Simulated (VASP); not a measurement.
# CdC2 (I4/mmm) in VASP: a series of runs

Runs on CdC2. Level: PBE. Tasks: vibrations by perturbation theory.

All numbers are computed with VASP 6.6.1; they aren't measurements. Logs are shortened: lines on timing, memory, paths and dates and some standing lists are left out, and cuts for length are marked.

## 1. The cell of the first run

Symmetry: I4/mmm, No. 139, tetragonal system. The conventional cell has a = 3.410 Å, b = 3.410 Å, c = 5.570 Å, α = 90.00°, β = 90.00°, γ = 90.00°. Within 2.9 Å of Cd (site symmetry 4/mmm) lie 10 C at 2.16 to 2.49 Å. Within 1.7 Å of C (site symmetry 4mm) lie 1 C at 1.25 Å.

## 2. Vibrations by perturbation theory, PBE

The input, INCAR:

```
SYSTEM = CdC2
PREC = Accurate ; ENCUT = 520
EDIFF = 1E-8 ; ISMEAR = 0
SIGMA = 0.01 ; LREAL = .False.
LASPH = .True. ; NELM = 100
ALGO = Normal ; ISIF = 2
LWAVE = .False. ; LCHARG = .False.
GGA = PE ; IBRION = 8
NSW = 1 ; LEPSILON = .True.
```

The input, KPOINTS:

```
regular mesh
0
Gamma
  8 8 8
  0 0 0
```

The input, POSCAR:

```
CdC2
1.0
   -1.7048123610      1.7048123610      2.7848999778
    1.7048123610     -1.7048123610      2.7848999778
    1.7048123610      1.7048123610     -2.7848999778
Cd C
1 2
Direct
    0.0000000000      0.0000000000      0.0000000000
    0.6117884800      0.6117884800      0.0000000000
    0.3882115200      0.3882115200      0.0000000000
```

Potentials or basis: VASP PAW PBE potentials, release 64 (Cd, C).

On the command line:

```
$ cat potpaw_PBE.64/Cd/POTCAR potpaw_PBE.64/C/POTCAR > POTCAR
$ mpirun -np 1 vasp_std > vasp.out
```

OUTCAR:

```text
SYSTEM = CdC2
   PREC = Accurate
   ENCUT = 520
   EDIFF = 1E-8
   ISMEAR = 0
   LREAL = .False.
   LASPH = .True.
   NELM = 100
   ISIF = 2
   GGA = PE
   IBRION = 8
   NSW = 1
   LEPSILON = .True.

 ion  position               nearest neighbor table
   1  0.000  0.000  0.000-   2 2.16   3 2.16   2 2.49   3 2.49   2 2.49   2 2.49   2 2.49   3 2.49
                             3 2.49   3 2.49
   2  0.612  0.612  0.000-   3 1.25   1 2.16   1 2.49   1 2.49   1 2.49   1 2.49
   3  0.388  0.388  0.000-   2 1.25   1 2.16   1 2.49   1 2.49   1 2.49   1 2.49

  LATTYP: Found a body centered tetragonal cell.
 ALAT       =     3.4096247220
 C/A-ratio  =     1.6335521970

  Lattice vectors:

 A1 = (  -1.7048123610,   1.7048123610,   2.7848999778)
 A2 = (   1.7048123610,  -1.7048123610,   2.7848999778)
 A3 = (   1.7048123610,   1.7048123610,  -2.7848999778)

Analysis of symmetry for initial positions (statically):
=====================================================================
 Subroutine PRICEL returns:
 Original cell was already a primitive cell.

 Routine SETGRP: Setting up the symmetry group for a
 body centered tetragonal supercell.

 Subroutine GETGRP returns: Found 16 space group operations
 (whereof 16 operations were pure point group operations)
 out of a pool of 16 trial point group operations.

The static configuration has the point symmetry D_4h.

Analysis of symmetry for dynamics (positions and initial velocities):
=====================================================================
 Subroutine PRICEL returns:
 Original cell was already a primitive cell.

 Routine SETGRP: Setting up the symmetry group for a
 body centered tetragonal supercell.

 Subroutine GETGRP returns: Found 16 space group operations
 (whereof 16 operations were pure point group operations)
 out of a pool of 16 trial point group operations.

The dynamic configuration has the point symmetry D_4h.

 Subroutine INISYM returns: Found 16 space group operations
 (whereof 16 operations are pure point group operations),
 and found     1 'primitive' translations

----------------------------------------------------------------------------------------

                                     Primitive cell

  volume of cell :      32.3760

  direct lattice vectors                    reciprocal lattice vectors
    -1.704812361  1.704812361  2.784899978     0.000000000  0.293287409  0.179539662
     1.704812361 -1.704812361  2.784899978     0.293287409  0.000000000  0.179539662
     1.704812361  1.704812361 -2.784899978     0.293287409  0.293287409  0.000000000

  length of vectors
     3.683536108  3.683536108  3.683536108     0.343877877  0.343877877  0.414771031

  position of ions in fractional coordinates (direct lattice)
     0.000000000  0.000000000  0.000000000
     0.611788480  0.611788480  0.000000000
     0.388211520  0.388211520  0.000000000

  ion indices of the primitive-cell ions
   primitive index   ion index
                 1           1
                 2           2
                 3           3

----------------------------------------------------------------------------------------

 KPOINTS: regular mesh

Automatic generation of k-mesh.
[... 586 lines left out ...]
 PIEZOELECTRIC TENSOR FIELD DIRECTION 3  (C/m^2)
 -----------------------------------------------------------------------------
    -0.00220  0.00000  0.00000
     0.00000 -0.00220  0.00000
     0.00000 -0.00000  0.00398

--------------------------------------- Ionic step        4  -------------------------------------------

------------------------ aborting loop because EDIFF is reached ----------------------------------------

[... ionic steps 5 to 5 ...]

--------------------------------------- Ionic step        6  -------------------------------------------

------------------------ aborting loop because EDIFF is reached ----------------------------------------

--------------------------------------- Ionic step        7  -------------------------------------------

------------------------ aborting loop because EDIFF is reached ----------------------------------------

[... ionic steps 8 to 8 ...]

--------------------------------------- Ionic step        9  -------------------------------------------

 Free energy of the ion-electron system (eV)
  ---------------------------------------------------
  ---------------------------------------------------
  free energy    TOTEN  =        -0.13878909 eV

  energy without entropy =       -0.13878909

------------------------ aborting loop because EDIFF is reached ----------------------------------------

 INTERNAL STRAIN TENSOR  FOR ION    2  DIRECTION 3   (eV/Angst):
 -----------------------------------------------------------------------------
     1.36094  0.00000  0.00000
     0.00000  1.36094  0.00000
     0.00000  0.00000-77.15267

 MACROSCOPIC STATIC DIELECTRIC TENSOR (including local field effects in DFT)
 ------------------------------------------------------
           5.941673     0.000000     0.000000
           0.000000     5.941673     0.000000
          -0.000000     0.000000     7.393379
 ------------------------------------------------------

 PIEZOELECTRIC TENSOR (including local field effects)  for field in x, y, z        (e  Angst)
          XX          YY          ZZ          XY          YZ          ZX
  --------------------------------------------------------------------------------
  x     0.00000     0.00000     0.00000     0.00000     0.00000     0.00000
  y     0.00000     0.00000     0.00000     0.00000     0.00000     0.00000
  z     0.00000     0.00000     0.00000     0.00000     0.00000     0.00000

 PIEZOELECTRIC TENSOR (including local field effects)  for field in x, y, z        (C/m^2)
          XX          YY          ZZ          XY          YZ          ZX
  --------------------------------------------------------------------------------
  x     0.00000     0.00000     0.00000     0.00000     0.00000     0.00000
  y     0.00000     0.00000     0.00000     0.00000     0.00000     0.00000
  z     0.00000     0.00000     0.00000     0.00000     0.00000     0.00000

 BORN EFFECTIVE CHARGES (including local field effects) (in |e|, cummulative output)
 ---------------------------------------------------------------------------------
 ion    1
    1     2.56485     0.00000    -0.00000
    2     0.00000     2.56485    -0.00000
    3     0.00000     0.00000     2.15033
 ion    2
    1    -1.28242     0.00000     0.00000
    2     0.00000    -1.28242     0.00000
    3     0.00000     0.00000    -1.07517
 ion    3
    1    -1.28242     0.00000     0.00000
    2     0.00000    -1.28242     0.00000
    3     0.00000     0.00000    -1.07517

 INTERNAL STRAIN TENSOR FOR ION    3 for displacements in x,y,z  (eV/Angst):
          X           Y           Z          XY          YZ          ZX
  --------------------------------------------------------------------------------
  x     0.00000     0.00000     0.00000     0.00000     0.00000    -1.28641
  y     0.00000     0.00000     0.00000     0.00000    -2.12656     0.00000
  z    -1.36094    -1.36094    77.15267     0.00000     0.00000     0.00000

 SECOND DERIVATIVES (NOT SYMMETRIZED)
 ------------------------------------
               1X          1Y          1Z          2X          2Y          2Z          3X          3Y          3Z
  1X    -2.614577    0.000000    0.000000    1.307289    0.000000    0.000000    1.307289    0.000000    0.000000
  1Y     0.000000   -2.614577    0.000000    0.000000    1.307289    0.000000    0.000000    1.307289    0.000000
  1Z     0.000000   -0.000000  -14.153399    0.000000    0.000000    7.076699    0.000000    0.000000    7.076699
  2X     1.317918    0.000000    0.000000   -3.765251    0.000000    0.000000    2.447333    0.000000    0.000000
  2Y     0.000000    1.317918   -0.000000    0.000000   -3.765251    0.000000    0.000000    2.447333   -0.000000
  2Z     0.000000   -0.000000    7.086037    0.000000   -0.000000  -90.155878    0.000000   -0.000000   83.069841
  3X     1.317918    0.000000    0.000000    2.447333    0.000000    0.000000   -3.765251    0.000000    0.000000
  3Y     0.000000    1.317918   -0.000000    0.000000    2.447333   -0.000000    0.000000   -3.765251    0.000000
  3Z     0.000000   -0.000000    7.086037    0.000000   -0.000000   83.069841    0.000000   -0.000000  -90.155878

 Eigenvectors and eigenvalues of the dynamical matrix
 ----------------------------------------------------

   1 f  =   59.370038 THz   373.032952 2PiTHz 1980.371307 cm-1   245.534638 meV
             X         Y         Z           dx          dy          dz
      0.000000  0.000000  0.000000     0.000000    0.000000   -0.000000
      0.000000  0.000000  3.407539     0.000000    0.000000   -0.707107
      0.000000  0.000000  2.162261    -0.000000   -0.000000    0.707107
[... 43 lines left out ...]
   9 f/i=    0.008769 THz     0.055095 2PiTHz    0.292490 cm-1     0.036264 meV
             X         Y         Z           dx          dy          dz
      0.000000  0.000000  0.000000    -0.896420   -0.146732    0.000000
      0.000000  0.000000  3.407539    -0.291837   -0.047770    0.000000
      0.000000  0.000000  2.162261    -0.291837   -0.047770    0.000000

--------------------------------------------------------------------------------------------------------

 MACROSCOPIC STATIC DIELECTRIC TENSOR IONIC CONTRIBUTION
 ------------------------------------------------------
          14.024460    -0.000000     0.000000
          -0.000000    14.024460     0.000000
           0.000000     0.000000     1.825167
 ------------------------------------------------------

 ELASTIC MODULI CONTR FROM IONIC RELAXATION (kBar)
 Direction    XX          YY          ZZ          XY          YZ          ZX
 --------------------------------------------------------------------------------
 XX          -1.0582     -1.0582     59.9924      0.0000     -0.0000     -0.0000
 YY          -1.0582     -1.0582     59.9924      0.0000     -0.0000     -0.0000
 ZZ          59.9924     59.9924  -3401.0061      0.0000      0.0000      0.0000
 XY           0.0000      0.0000      0.0000      0.0000      0.0000      0.0000
 YZ          -0.0000     -0.0000      0.0000      0.0000    -72.0445      0.0000
 ZX          -0.0000     -0.0000      0.0000      0.0000      0.0000    -26.3637
 --------------------------------------------------------------------------------

 PIEZOELECTRIC TENSOR IONIC CONTR  for field in x, y, z        (C/m^2)
          XX          YY          ZZ          XY          YZ          ZX
  --------------------------------------------------------------------------------
  x     0.00000     0.00000    -0.00000     0.00000     0.00000     0.00000
  y     0.00000     0.00000    -0.00000     0.00000    -0.00000     0.00000
  z     0.00000     0.00000     0.00000     0.00000     0.00000    -0.00000
```

Run time: 3.9 min. Hardware: 1 thread of Intel Xeon 6975P-C (Granite Rapids), shared host; peak memory 0.3 GiB.

What came out:

```yaml
Electronic_dielectric_tensor_diagonal: 5.94, 5.94, 7.39
Born_charges_mean_of_the_diagonal: Cd +2.43; C -1.21 e
Highest_phonon_frequency_at_Γ: 1980 cm⁻¹
```

Phonon frequencies in cm⁻¹ (negative: imaginary):
| q point | frequencies |
| --- | --- |
| (0.000, 0.000, 0.000) | 0 0 0 190 190 375 375 441 1980 |

Electronic dielectric tensor:
```
5.94 0.00 0.00
0.00 5.94 0.00
0.00 0.00 7.39
```

Born effective charge tensors (e):
atom 1, Cd
```
2.56 0.00 0.00
0.00 2.56 0.00
0.00 0.00 2.15
```
atom 2, C
```
-1.28  0.00  0.00
 0.00 -1.28  0.00
 0.00  0.00 -1.08
```
atom 3, C
```
-1.28  0.00  0.00
 0.00 -1.28  0.00
 0.00  0.00 -1.08
```

Caveat: the cell stands under pressure or tension, which shifts response properties.

[end of part 1 of 2]
